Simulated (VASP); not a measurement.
# BaTiO3 (P4mm) in VASP: further runs

The runs below take BaTiO3 through single point, with PBE.

Everything below comes from runs of VASP 6.6.1. Logs are shortened: lines on timing, memory, paths and dates and some standing lists are left out, and cuts for length are marked.

### Step 1. The cell of the first run

The structure is tetragonal, space group P4mm (No. 99). Conventional cell: a = 3.971 Å, b = 3.971 Å, c = 4.076 Å, α = 90.00°, β = 90.00°, γ = 90.00°. Ba (site symmetry 4mm) has 12 O at 2.79 to 2.91 Å and 8 Ti at 3.43 to 3.51 Å within 3.7 Å. Within 2.4 Å of Ti (site symmetry 4mm) lie 6 O at 1.84 to 2.24 Å. Within 2.4 Å of O (site symmetry 4mm) lie 2 Ti at 1.84 to 2.24 Å. Within 2.6 Å of O (site symmetry 2mm) lie 2 Ti at 1.99 Å.

### Step 2. Single point, PBE

INCAR reads:

```
SYSTEM = BaTiO3
  PREC = Accurate
  ENCUT = 600
  EDIFF = 1E-6
  ISMEAR = 0
  SIGMA = 0.05
  LREAL = .FALSE.
  LASPH = .TRUE.
  NELM = 120
  ALGO = Normal
  ISIF = 2
  LWAVE = .FALSE.
  LCHARG = .TRUE.
  GGA = PE
  LELF = .TRUE.
  LVHAR = .TRUE.
  NBANDS = 28
  GGA_COMPAT = .FALSE.
```

KPOINTS reads:

```
Automatic mesh
0
G
  6 6 6
  0 0 0
```

POSCAR reads:

```
BaTiO3
1.0
    3.9712640078      0.0000000000      0.0000000000
    0.0000000000      3.9712640078      0.0000000000
    0.0000000000      0.0000000000      4.0759511004
Ba Ti O
1 1 3
Direct
    0.0000000000      0.0000000000     -0.0028535730
    0.5000000000      0.5000000000      0.4807233658
    0.5000000000      0.5000000000      0.0297976145
    0.5000000000      0.0000000000      0.5176662963
    0.0000000000      0.5000000000      0.5176662963
```

Potentials or basis: VASP PAW PBE potentials, release 64 (Ba_sv, Ti_sv, O).

On the command line:

```
cat potpaw_PBE.64/Ba_sv/POTCAR potpaw_PBE.64/Ti_sv/POTCAR potpaw_PBE.64/O/POTCAR > POTCAR
mpirun -np 1 vasp_std > vasp.out
```

OUTCAR:

```text
SYSTEM = BaTiO3
   PREC = Accurate
   ENCUT = 600
   EDIFF = 1E-6
   ISMEAR = 0
   LREAL = .FALSE.
   LASPH = .TRUE.
   NELM = 120
   ISIF = 2
   GGA = PE

 ion  position               nearest neighbor table
   1  0.000  0.000  0.997-   4 2.79   5 2.79   5 2.79   4 2.79   3 2.81   3 2.81   3 2.81   3 2.81
                             4 2.91   5 2.91   5 2.91   4 2.91   2 3.43   2 3.43   2 3.43   2 3.43
   2  0.500  0.500  0.481-   3 1.84   4 1.99   5 1.99   4 1.99   5 1.99   3 2.24   1 3.43   1 3.43
                             1 3.43   1 3.43   1 3.51   1 3.51   1 3.51   1 3.51
   3  0.500  0.500  0.030-   2 1.84   2 2.24   1 2.81   1 2.81   1 2.81   1 2.81
   4  0.500  0.000  0.518-   2 1.99   2 1.99   1 2.79   1 2.79   1 2.91   1 2.91
   5  0.000  0.500  0.518-   2 1.99   2 1.99   1 2.79   1 2.79   1 2.91   1 2.91

  LATTYP: Found a simple tetragonal cell.
 ALAT       =     3.9712640078
 C/A-ratio  =     1.0263611516

  Lattice vectors:

 A1 = (   3.9712640078,   0.0000000000,   0.0000000000)
 A2 = (   0.0000000000,   3.9712640078,   0.0000000000)
 A3 = (   0.0000000000,   0.0000000000,   4.0759511004)

Analysis of symmetry for initial positions (statically):
=====================================================================
 Subroutine PRICEL returns:
 Original cell was already a primitive cell.

 Routine SETGRP: Setting up the symmetry group for a
 simple tetragonal supercell.

 Subroutine GETGRP returns: Found  8 space group operations
 (whereof  8 operations were pure point group operations)
 out of a pool of 16 trial point group operations.

The static configuration has the point symmetry C_4v.

Analysis of symmetry for dynamics (positions and initial velocities):
=====================================================================
 Subroutine PRICEL returns:
 Original cell was already a primitive cell.

 Routine SETGRP: Setting up the symmetry group for a
 simple tetragonal supercell.

 Subroutine GETGRP returns: Found  8 space group operations
 (whereof  8 operations were pure point group operations)
 out of a pool of 16 trial point group operations.

The dynamic configuration has the point symmetry C_4v.

 Subroutine INISYM returns: Found  8 space group operations
 (whereof  8 operations are pure point group operations),
 and found     1 'primitive' translations

----------------------------------------------------------------------------------------

                                     Primitive cell

  volume of cell :      64.2816

  direct lattice vectors                    reciprocal lattice vectors
     3.971264008  0.000000000  0.000000000     0.251808995  0.000000000  0.000000000
     0.000000000  3.971264008  0.000000000     0.000000000  0.251808995  0.000000000
     0.000000000  0.000000000  4.075951100     0.000000000  0.000000000  0.245341511

  length of vectors
     3.971264008  3.971264008  4.075951100     0.251808995  0.251808995  0.245341511

  position of ions in fractional coordinates (direct lattice)
     0.000000000  0.000000000  0.997146427
     0.500000000  0.500000000  0.480723366
     0.500000000  0.500000000  0.029797614
     0.500000000  0.000000000  0.517666296
     0.000000000  0.500000000  0.517666296

  ion indices of the primitive-cell ions
   primitive index   ion index
                 1           1
                 2           2
                 3           3
                 4           4
                 5           5

----------------------------------------------------------------------------------------

 KPOINTS: Automatic mesh

Automatic generation of k-mesh.
 Grid dimensions read from file:
 generate k-points for:    6    6    6

 Generating k-lattice:

  Cartesian coordinates                     Fractional coordinates (reciprocal lattice)
     0.041968166  0.000000000  0.000000000     0.166666667  0.000000000  0.000000000
     0.000000000  0.041968166  0.000000000     0.000000000  0.166666667  0.000000000
     0.000000000  0.000000000  0.040890252     0.000000000  0.000000000  0.166666667

  Length of vectors
     0.041968166  0.041968166  0.040890252

  Shift w.r.t. Gamma in fractional coordinates (k-lattice)
     0.000000000  0.000000000  0.000000000

 Subroutine IBZKPT returns following result:
 ===========================================

 Found     40 irreducible k-points:

 Following reciprocal coordinates:
            Coordinates               Weight
  0.000000  0.000000  0.000000      1.000000
  0.166667  0.000000  0.000000      4.000000
  0.333333  0.000000  0.000000      4.000000
  0.500000  0.000000  0.000000      2.000000
  0.166667  0.166667  0.000000      4.000000
  0.333333  0.166667  0.000000      8.000000
[... 16 lines left out ...]
  0.333333  0.000000  0.333333      8.000000
  0.500000  0.000000  0.333333      4.000000
 [... further k-points ...]
   k-points           NKPTS =     40   k-points in BZ     NKDIM =     40   number of bands    NBANDS=     28
   number of dos      NEDOS =    301   number of ions     NIONS =      5
   total plane-waves  NPLWV =  36864
   dimension x,y,z NGX =    32 NGY =   32 NGZ =   36
   dimension x,y,z NGXF=    64 NGYF=   64 NGZF=   72
   ions per type =               1   1   3
   NGX,Y,Z   is equivalent  to a cutoff of  13.40, 13.40, 14.68 a.u.
   NGXF,Y,Z  is equivalent  to a cutoff of  26.79, 26.79, 29.37 a.u.
 SYSTEM =  BaTiO3
   PREC   = accura    normal or accurate (medium, high low for compatibility)
   ISTART =      0    job   : 0-new  1-cont  2-samecut
   ICHARG =      2    charge: 1-file 2-atom 10-const
   ISPIN  =      1    spin polarized calculation?
   LNONCOLLINEAR =      F non collinear calculations
   LSORBIT =      F    spin-orbit coupling
   LASPH  =      T    aspherical Exc in radial PAW
   ENCUT  =  600.0 eV  44.10 Ry    6.64 a.u.   7.93  7.93  8.14*2*pi/ulx,y,z
   NELM   =    120;   NELMIN=  2; NELMDL= -5     # of ELM steps
   EDIFF  = 0.1E-05   stopping-criterion for ELM
   LREAL  =      F    real-space projection
   EDIFFG = 0.1E-04   stopping-criterion for IOM
   NSW    =      0    number of steps for IOM
   IBRION =     -1    ionic relax: 0-MD 1-quasi-New 2-CG
   NFREE  =      0    steps in history (QN), initial steepest desc. (CG)
   ISIF   =      2    stress and relaxation
   ISYM   =      2    0-nonsym 1-usesym 2-fastsym
   POTIM  = 0.5000    time-step for ionic-motion
   TEBEG  =    0.0;   TEEND  =   0.0 temperature during run
   PSTRESS=    0.0 pullay stress
   NELECT =      40.0000    total number of electrons
   NUPDOWN=      -1.0000    fix difference up-down
   EMIN   =  10.00;   EMAX   =-10.00  energy-range for DOS
   EFERMI =   0.00;   METHOD = LEGACY
   ISMEAR =     0;   SIGMA  =   0.05  broadening in eV -4-tet -1-fermi 0-gaus
   EFERMI_NEDOS =   21; number of points for ismear=-14 and -15
   IALGO  =     38    algorithm
   IMIX   =      4    mixing-type and parameters
     AMIX     =   0.40;   BMIX     =  1.00
     AMIX_MAG =   1.60;   BMIX_MAG =  1.00
  volume/ion in A,a.u.               =      12.86        86.76
  Fermi-wavevector in a.u.,A,eV,Ry     =   1.397653  2.641181 26.578078  1.953434
  Thomas-Fermi vector in A             =   2.520888
   LORBIT       =      0    0 simple, 1 ext, 2 COOP (PROOUT), +10 PAW based schemes
   GGA     = PE    functional components
   LHFCALC =     F    Hartree Fock is set to
   AEXX    =    0.0000 exact exchange contribution
   IVDW    =     0    specifies the selected vdW correction
   LEPSILON=     F    determine dielectric tensor
   LRPA    =     F    only Hartree local field effects (RPA)
 non-spin polarized calculation
 Gauss-broadening in eV      SIGMA  =   0.05
  energy-cutoff  :      600.00
  volume of cell :       64.28
 maximum number of plane-waves:      2208
 NGX is ok and might be reduce to    32

 number of electron      39.9999986 magnetization

 Free energy of the ion-electron system (eV)
  ---------------------------------------------------
  ext. energy  EPLUGINS =         0.00000000
  ---------------------------------------------------
  free energy    TOTEN  =       -39.99815709 eV

  energy without entropy =      -39.99815709  energy(sigma->0) =      -39.99815709

 E-fermi :   4.1413     XC(G=0): -11.2328

 val. band max:        3.9311548862   @ k =   0.5000   0.5000   0.5000
 cond. band min:       5.7409021856   @ k =   0.0000   0.0000   0.0000
 fundamental gap:      1.8097472994
 Fermi energy:         4.1413198406

 k-point     1 :       0.0000    0.0000    0.0000
  band No.  band energies     occupation
      1     -52.6268      2.00000
      2     -28.9224      2.00000
      3     -28.8408      2.00000
      4     -28.8408      2.00000
      5     -21.0379      2.00000
      6     -13.0729      2.00000
[... 20 lines left out ...]
     27       9.0046      0.00000
     28      11.1207      0.00000

 k-point     2 :       0.1667    0.0000    0.0000
  band No.  band energies     occupation
      1     -52.6265      2.00000
      2     -28.9219      2.00000
      3     -28.8554      2.00000
      4     -28.8403      2.00000
      5     -21.0071      2.00000
      6     -13.0961      2.00000
[... 20 lines left out ...]
     27       9.5226      0.00000
     28      11.7780      0.00000

 k-point     3 :       0.3333    0.0000    0.0000
  band No.  band energies     occupation
      1     -52.6259      2.00000
      2     -28.9207      2.00000
      3     -28.8842      2.00000
      4     -28.8392      2.00000
      5     -20.9444      2.00000
      6     -13.2250      2.00000
[... 20 lines left out ...]
     27      10.6852      0.00000
     28      12.0745      0.00000

 k-point     4 :       0.5000    0.0000    0.0000
  band No.  band energies     occupation
      1     -52.6256      2.00000
      2     -28.9201      2.00000
      3     -28.8985      2.00000
      4     -28.8386      2.00000
      5     -20.9123      2.00000
      6     -13.3106      2.00000
[... 578 lines left out ...]
     27      11.1048      0.00000
     28      12.5110      0.00000

 k-point    23 :       0.3333    0.0000    0.3333
  band No.  band energies     occupation
      1     -52.6254      2.00000
      2     -28.9522      2.00000
      3     -28.8822      2.00000
      4     -28.8380      2.00000
      5     -20.8896      2.00000
      6     -12.9404      2.00000
[... 20 lines left out ...]
     27      12.1346      0.00000
     28      12.5008      0.00000

 k-point    24 :       0.5000    0.0000    0.3333
  band No.  band energies     occupation
      1     -52.6251      2.00000
      2     -28.9514      2.00000
      3     -28.8963      2.00000
      4     -28.8375      2.00000
      5     -20.8654      2.00000
      6     -12.9073      2.00000
[... 20 lines left out ...]
     27      11.9428      0.00000
     28      13.2214      0.00000

 [... further k-points ...]

------------------------ aborting loop because EDIFF is reached ----------------------------------------

  FORCE on cell =-STRESS in cart. coord.  units (eV):
  Direction    XX          YY          ZZ          XY          YZ          ZX
  --------------------------------------------------------------------------------------
  -------------------------------------------------------------------------------------
  Total        2.2308161      2.2308161      2.2470817      0.0000000      0.0000000      0.0000000
  in kB       55.6016739     55.6016739     56.0070836      0.0000000      0.0000000      0.0000000
  external PRESSURE =      55.7368105 kB  Pullay stress =       0.0000000 kB

 VOLUME and BASIS-vectors are now :
 -----------------------------------------------------------------------------
  energy-cutoff  :      600.00
  volume of cell :       64.28
      direct lattice vectors                 reciprocal lattice vectors
     3.971264008  0.000000000  0.000000000     0.251808995  0.000000000  0.000000000
     0.000000000  3.971264008  0.000000000     0.000000000  0.251808995  0.000000000
     0.000000000  0.000000000  4.075951100     0.000000000  0.000000000  0.245341511

 POSITION                                       TOTAL-FORCE (eV/Angst)
 -----------------------------------------------------------------------------------
      0.00000      0.00000      4.06432        -0.000000     -0.000000      0.035091
      1.98563      1.98563      1.95940        -0.000000     -0.000000      0.060170
      1.98563      1.98563      0.12145         0.000000      0.000000     -0.059835
      1.98563      0.00000      2.10998        -0.000000     -0.000000     -0.017713
      0.00000      1.98563      2.10998        -0.000000     -0.000000     -0.017713
 -----------------------------------------------------------------------------------
    total drift:                                0.000000     -0.000000      0.000269

  FREE ENERGIE OF THE ION-ELECTRON SYSTEM (eV)
  ---------------------------------------------------
  free  energy   TOTEN  =       -39.9981570930 eV

  energy  without entropy=      -39.9981570930  energy(sigma->0) =      -39.99815709
```

Wall time 2 min (1 thread of Oxide Virtual Turin-like, shared host); peak memory 0.21 GiB.

What came out:

```yaml
Free_energy: -39.9982 eV
Pressure: 5.6 GPa
Largest_force: 0.060 eV/Å
Band_gap_on_the_k_mesh: 1.81 eV (least direct gap 2.25 eV)
```

Forces in eV/Å, atoms in the order of the input:
```
Ba   0.000  0.000  0.035
Ti   0.000  0.000  0.060
O    0.000  0.000 -0.060
O    0.000  0.000 -0.018
O    0.000  0.000 -0.018
```

Levels at points of the mesh, in eV from the valence-band top:
| k point | band 17 | band 18 | band 19 | band 20 | band 21 | band 22 | band 23 | band 24 |
| --- | --- | --- | --- | --- | --- | --- | --- | --- |
| (0.00, 0.00, 0.00) | -1.25 | -0.58 | -0.44 | -0.44 | 1.81 | 2.23 | 2.23 | 4.10 |
| (0.50, 0.00, 0.00) | -1.93 | -1.73 | -1.25 | -1.07 | 2.35 | 3.54 | 3.61 | 4.15 |
| (0.50, 0.50, 0.00) | -1.88 | -1.06 | -1.06 | -0.08 | 3.64 | 3.64 | 4.00 | 4.53 |
| (0.00, 0.00, 0.50) | -2.02 | -2.02 | -0.73 | -0.73 | 1.96 | 3.56 | 3.56 | 4.09 |
| (0.50, 0.00, 0.50) | -1.78 | -1.03 | -0.98 | -0.34 | 3.57 | 3.57 | 3.90 | 4.92 |
| (0.50, 0.50, 0.50) | -2.53 | -0.26 | -0.26 | 0.00 | 4.16 | 4.16 | 4.22 | 6.35 |

Caveat: the cell stands under pressure; spin-orbit coupling is left out, which moves the levels of the heavy elements. Expect the measured gap to be larger: semilocal functionals such as PBE lack the derivative discontinuity.

### Step 3. Single point, PBE

INCAR reads:

```
PREC = Accurate
ENCUT = 600
EDIFF = 1E-6
ISMEAR = 0
SIGMA = 0.01
LREAL = False
LASPH = True
NELM = 120
ALGO = Normal
ISIF = 2
LWAVE = False
LCHARG = True
GGA = PE
LELF = True
LVHAR = True
NBANDS = 96
GGA_COMPAT = False
```

KPOINTS reads:

```
Automatic mesh
0
Gamma
  4 4 4
```

POSCAR reads:

```
BaTiO3
1.0
   -3.9712640078      3.9712640078      4.0759511004
    3.9712640078     -3.9712640078      4.0759511004
    3.9712640078      3.9712640078     -4.0759511004
Ba Ti O
4 4 12
Direct
    0.9985732135      0.9985732135      1.0000000000
    0.4985732135      0.4985732135      1.0000000000
    0.4985732135      0.9985732135      0.5000000000
    0.9985732135      0.4985732135      0.5000000000
    0.4903616829      0.4903616829      0.5000000000
    0.9903616829      0.9903616829      0.5000000000
    0.9903616829      0.4903616829      0.0000000000
    0.4903616829      0.9903616829      0.0000000000
    0.2648988073      0.2648988073      0.5000000000
    0.2588331482      0.5088331482      0.2500000000
    0.5088331482      0.2588331482      0.2500000000
    0.7648988073      0.7648988073      0.5000000000
    0.7588331482      0.0088331482      0.2500000000
    0.0088331482      0.7588331482      0.2500000000
    0.7648988073      0.2648988073      0.0000000000
    0.7588331482      0.5088331482      0.7500000000
    0.0088331482      0.2588331482      0.7500000000
    0.2648988073      0.7648988073      0.0000000000
    0.2588331482      0.0088331482      0.7500000000
    0.5088331482      0.7588331482      0.7500000000
```

Potentials or basis: VASP PAW PBE potentials, release 64 (Ba_sv, Ti_sv, O).

On the command line:

```
cat potpaw_PBE.64/Ba_sv/POTCAR potpaw_PBE.64/Ti_sv/POTCAR potpaw_PBE.64/O/POTCAR > POTCAR
mpirun -np 1 vasp_std > vasp.out
```

Run time: 10 min. Hardware: 1 thread of Oxide Virtual Turin-like, shared host; peak memory 0.58 GiB.

Results (log left out):

```yaml
Free_energy: -159.9935 eV
Pressure: 5.6 GPa
Largest_force: 0.060 eV/Å
Band_gap_on_the_k_mesh: 1.81 eV
```

Forces on the atoms (eV/Å):
```
Ba   0.000  0.000  0.035
Ba   0.000  0.000  0.035
Ba   0.000  0.000  0.035
Ba   0.000  0.000  0.035
Ti   0.000  0.000  0.060
Ti   0.000  0.000  0.060
Ti   0.000  0.000  0.060
Ti   0.000  0.000  0.060
O    0.000  0.000 -0.059
O    0.000  0.000 -0.018
O    0.000  0.000 -0.018
O    0.000  0.000 -0.059
O    0.000  0.000 -0.018
O    0.000  0.000 -0.018
O    0.000  0.000 -0.059
O    0.000  0.000 -0.018
O    0.000  0.000 -0.018
O    0.000  0.000 -0.059
O    0.000  0.000 -0.018
O    0.000  0.000 -0.018
```

Levels at points of the mesh, in eV from the valence-band top:
| k point | band 78 | band 79 | band 80 | band 81 | band 82 | band 83 |
| --- | --- | --- | --- | --- | --- | --- |
| (0.00, 0.00, 0.00) | -0.34 | -0.34 | -0.08 | 1.81 | 2.23 | 2.23 |
| (0.50, 0.00, 0.00) | -0.70 | -0.56 | -0.56 | 2.78 | 2.78 | 2.97 |
| (0.50, 0.50, 0.00) | -0.70 | -0.54 | -0.54 | 2.69 | 2.69 | 2.95 |
| (0.50, 0.50, 0.50) | -0.26 | -0.26 | 0.00 | 1.96 | 2.35 | 2.35 |

Caveat: the cell stands under pressure; spin-orbit coupling is left out, which moves the levels of the heavy elements. As with any semilocal functional, this PBE gap is likely too small.

### Step 4. Single point, PBE

INCAR reads:

```
SYSTEM = BaTiO3
ALGO = Normal ; EDIFF = 1E-6
ENCUT = 600 ; GGA = PE
GGA_COMPAT = .FALSE. ; ISIF = 2
ISMEAR = 0 ; LASPH = .TRUE.
LCHARG = .FALSE. ; LREAL = .FALSE.
LWAVE = .FALSE. ; NBANDS = 96
NELM = 120 ; PREC = Accurate
SIGMA = 0.01
```

KPOINTS reads:

```
k-points
0
G
  4 4 4
  0 0 0
```

POSCAR is that of step 3.

On the command line:

```
cat potpaw_PBE.64/Ba_sv/POTCAR potpaw_PBE.64/Ti_sv/POTCAR potpaw_PBE.64/O/POTCAR > POTCAR
mpirun -np 1 vasp_std > vasp.out
```

Wall time 8.9 min (1 thread of Oxide Virtual Turin-like, shared host); peak memory 0.58 GiB.

Results (log left out):

- Free energy: -159.9935 eV
- Pressure: 5.6 GPa
- Largest force: 0.060 eV/Å
- Band gap on the k mesh: 1.81 eV

Forces in eV/Å, atoms in the order of the input:
```
Ba   0.000  0.000  0.035
Ba   0.000  0.000  0.035
Ba   0.000  0.000  0.035
Ba   0.000  0.000  0.035
Ti   0.000  0.000  0.060
Ti   0.000  0.000  0.060
Ti   0.000  0.000  0.060
Ti   0.000  0.000  0.060
O    0.000  0.000 -0.059
O    0.000  0.000 -0.018
O    0.000  0.000 -0.018
O    0.000  0.000 -0.059
O    0.000  0.000 -0.018
O    0.000  0.000 -0.018
O    0.000  0.000 -0.059
O    0.000  0.000 -0.018
O    0.000  0.000 -0.018
O    0.000  0.000 -0.059
O    0.000  0.000 -0.018
O    0.000  0.000 -0.018
```

Levels at points of the mesh, in eV from the valence-band top:
```csv
k point,band 78,band 79,band 80,band 81,band 82,band 83
"(0.00, 0.00, 0.00)",-0.34,-0.34,-0.08,1.81,2.23,2.23
"(0.50, 0.00, 0.00)",-0.70,-0.56,-0.56,2.78,2.78,2.97
"(0.50, 0.50, 0.00)",-0.70,-0.54,-0.54,2.69,2.69,2.95
"(0.50, 0.50, 0.50)",-0.26,-0.26,0.00,1.96,2.35,2.35
```

Caveat: the cell stands under pressure; spin-orbit coupling is left out, which moves the levels of the heavy elements.
